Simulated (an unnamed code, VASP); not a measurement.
## One calculation of Al3AgN, two programs

```
CELL_PARAMETERS angstrom
4.18750 0.00000 0.00000
0.00000 4.18750 0.00000
0.00000 0.00000 4.18750
ATOMIC_POSITIONS crystal
Ag 0.00000 0.00000 0.00000
Al 0.00000 0.50000 0.50000
Al 0.50000 0.00000 0.50000
Al 0.50000 0.50000 0.00000
N 0.50000 0.50000 0.50000
```

Alike in both runs: task single point; functional PBE; k mesh 8 × 8 × 8; no spin polarisation.

|  | VASP | unnamed code |
| --- | --- | --- |
| version | VASP 6.6.1 | unnamed code |
| potentials or method | VASP PAW PBE potentials, release 64 (Ag, Al, N) | PAW plane waves |
| plane-wave cutoff (eV) | 600 | 420 |
| occupations | fermi-dirac, width 0.1 eV | fermi-dirac |
| valence electrons in the cell | 25 | 33 |

|  | VASP | unnamed code | unnamed code less VASP |
| --- | --- | --- | --- |
| pressure (GPa) | -5.7 | -5.7 | +0.03 |

VASP's potentials hold 25 valence electrons a cell and the unnamed code's 33, so a difference there can come from the potentials and not from the codes.
